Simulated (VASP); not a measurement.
Input of a VASP 6.6.1 run:

The input INCAR:

```
PREC = Accurate
ENCUT = 520
EDIFF = 1E-6
ISMEAR = -1
SIGMA = 0.01
LREAL = F
LASPH = T
NELM = 120
ALGO = Normal
ISIF = 2
LWAVE = F
LCHARG = F
GGA = PE
NBANDS = 81
NELECT = 128.0
GGA_COMPAT = F
```

KPOINTS

```
Automatic mesh
0
Gamma
  1 1 1
```

The input POSCAR:

```
Si11N16
1.0
    7.6633883300      0.0000000000      0.0000000000
   -3.8316941700      6.6366889800      0.0000000000
    0.0000000000      0.0000000000      5.8522780000
Si N
11 16
Direct
    0.2345475363      0.8382450973      0.3686381611
    0.4211708900      0.2371494287     -0.3166478079
    0.8221457928      0.5871406678      0.1216416923
    0.1714244961      0.4057799014      0.3824469719
    0.5304120290      0.6440616718      0.3816291707
    0.7689171120      0.1832764807      0.1322252634
    0.2302519523      0.8269726089      0.8809952295
    0.8259925540      0.5953324032      0.6284322105
    0.1812797010      0.3993744483      0.8787197054
    0.5949536874      0.7736113619      0.8781465952
    0.7695849849      0.1738806811      0.6201053675
    0.3203184114      0.6684748997      0.3776862617
    0.6875603981      0.3438247606      0.1066372787
    0.9631914294      0.6728590135      0.3792121632
    0.2841832998      0.9463714540      0.1220517891
    0.6688613151      0.7010893556      0.1254550792
    0.3804046919      0.3803740099      0.4213113253
    0.0401098593      0.3287056251      0.1296713861
    0.7124241718      0.0543344733      0.3754426909
    0.3347050859      0.6658094139      0.8684062856
    0.6724388928      0.3362393517      0.6426393278
    0.9681184884      0.6790740102      0.8713225858
    0.3011956366      0.9716819666      0.6277950227
    0.6773497170      0.7084954582      0.6308948413
    0.3129052706      0.2860060198      0.8881760231
    0.0293085620      0.3336719570      0.6299275257
    0.7041673751      0.0336866773      0.8755065976
```

Potentials or basis: VASP PAW PBE potentials, release 64 (Si, N).

Launch:

```bash
$ cat potpaw_PBE.64/Si/POTCAR potpaw_PBE.64/N/POTCAR > POTCAR
$ mpirun -np 1 vasp_gam > vasp.out
```

Problem. Predict the largest force.

Solution. 3.349 eV/Å.

Forces on the atoms (eV/Å):
```
Si   0.013 -0.230 -0.028
Si  -1.349  0.262 -3.054
Si   0.126  0.014  0.057
Si  -0.047 -0.129  0.178
Si   0.136  0.032  0.154
Si  -0.099  0.041  0.064
Si   0.037  0.189  0.142
Si   0.118  0.115  0.062
Si  -0.020  0.004  0.137
Si   0.051  0.036  0.109
Si   0.003 -0.096  0.112
N    0.120 -0.171  0.112
N    0.292  0.208  0.257
N    0.075  0.178  0.130
N   -0.067 -0.189  0.209
N   -0.048 -0.171  0.107
N    0.115 -0.227  0.797
N    0.203 -0.078  0.154
N    0.094 -0.090  0.052
N   -0.016  0.049 -0.040
N    0.045  0.077 -0.148
N    0.076  0.138  0.003
N    0.035  0.251 -0.099
N    0.041 -0.053  0.110
N   -0.026 -0.192  0.232
N   -0.081  0.027  0.123
N    0.174  0.006  0.070
```

Caveat: the k points lie up to 1.07 Å⁻¹ apart, too coarse for converged energies, forces and pressures; the cell carries a net charge on a neutralising background, which shifts energy and pressure.

Time and hardware: the PBE single point behind this (27 atoms in its input) needed 69 s on one MPI rank of AMD EPYC 7R13. The host was shared with other jobs, which can slow a run.
